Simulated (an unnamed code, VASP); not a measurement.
**SnTe in VASP and in the unnamed code**

```
Sn Te
1.0
     0.00000    3.20491    3.20491
     3.20491    0.00000    3.20491
     3.20491    3.20491    0.00000
Sn Te
1 1
Direct
  0.00000 0.00000 0.00000
  0.50000 0.50000 0.50000
```

Alike in both runs: functional PBE; k mesh 10 × 10 × 10; occupations gaussian, width 0.01 eV; no spin polarisation.

The unnamed code relaxed the structure, and its values are those at the end. VASP's run is a single point on that final structure, the one shown.

|  | VASP | unnamed code |
| --- | --- | --- |
| version | VASP 6.6.1 | unnamed code |
| potentials or method | VASP PAW PBE potentials, release 64 (Sn_d, Te) | scalar-relativistic, plane waves, PAW |
| plane-wave cutoff (eV) | 500 | 420 |
| valence electrons in the cell | 20 | 30 |

```tsv
	VASP	unnamed code	unnamed code less VASP
gap on the k mesh at the Fermi level (eV)	0.05	0.05	+0.001
least direct gap on the mesh (eV)	0.05	0.05	+0.001
pressure (GPa)	0.0	0.0	+0.06
```

VASP's potentials hold 20 valence electrons a cell and the unnamed code's 30, so a difference there can come from the potentials and not from the codes.

Neither program's run includes spin-orbit coupling.

Time and hardware:

|  | VASP | unnamed code |
| --- | --- | --- |
| wall time | not given | 3 s |
| run on | 1 core | 4 threads |
| processor | Intel Xeon 8259CL | Intel Xeon at 2.7 GHz |
| launch command | `mpirun -np 1 vasp_std > vasp.out` | `dft run input.yaml --threads 4 --pin off --max-ram 6144MiB --backend cpu --events-out ev --progress --plain --runs-dir out` |

Each time is that of a single run on a host shared with other jobs, which can slow it. The unnamed code's time covers its whole relaxation, of 2 steps. The unnamed code was a development build. These times show the scale of the cost.
